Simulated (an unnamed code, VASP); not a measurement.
## One calculation of La3Hf2O3, two programs

```
CELL_PARAMETERS angstrom
4.74513 0.00000 0.00000
-2.37257 4.10940 0.00000
0.00000 0.00000 7.93134
ATOMIC_POSITIONS crystal
La 0.00000 0.00000 0.82510
La 0.00000 0.00000 0.17490
La 0.00000 0.00000 0.50000
Hf 0.33333 0.66667 0.00000
Hf 0.66667 0.33333 0.00000
O 0.50000 0.00000 0.00000
O 0.00000 0.50000 0.00000
O 0.50000 0.50000 0.00000
```

Alike in both runs: task relaxation of cell and atoms; functional PBE; k mesh 4 × 4 × 2; occupations gaussian, width 0.2 eV; no spin polarisation.

|  | VASP | unnamed code |
| --- | --- | --- |
| version | VASP 6.6.1 | unnamed code |
| potentials or method | VASP PAW PBE potentials, release 64 (La, Hf_pv, O), cutoff 600 eV | scalar-relativistic, plane waves, PAW |
| valence electrons in the cell | 71 | 103 |

The unnamed code gave:

```
gap on the k mesh at the Fermi level, each at its own relaxed structure (eV) : none
relaxed volume (Å³/atom)                                                     : 42.99
relaxed cell length with the largest relative difference (Å)                 : 6.712
```

**Question.** Which values does VASP return?

**Answer.** gap on the k mesh at the Fermi level, each at its own relaxed structure (eV): none; relaxed volume (Å³/atom): 40.76; relaxed cell length with the largest relative difference (Å): 6.574.

A gap of «none» marks a metal or a gap that the smearing closes. One of these differences is far larger than is usual between the two programs; its cause wasn't traced. VASP's potentials hold 71 valence electrons a cell and the unnamed code's 103, so a difference there can come from the potentials and not from the codes.

The k mesh is coarse, so the values compare programs but aren't converged. Neither program's run includes spin-orbit coupling. Noted on VASP's run: the volume moved by over 15 %.

Cost of the runs:

|  | VASP | unnamed code |
| --- | --- | --- |
| wall time | not given | 180 s |
| run on | 1 core | 1 thread |
| processor | Intel Xeon 6975P-C (Granite Rapids) | Arm Neoverse V2 |
| launch command | `mpirun -np 1 vasp_std > vasp.out` | `dft run input.yaml --threads 1 --pin off --max-ram 2560MiB --backend cpu --events-out ev --progress --plain --runs-dir out` |

Each time is that of a single run on a shared host, so it is rough. The unnamed code's time covers its whole relaxation, of 15 steps. The unnamed code was a development build. These times show the scale of the cost.
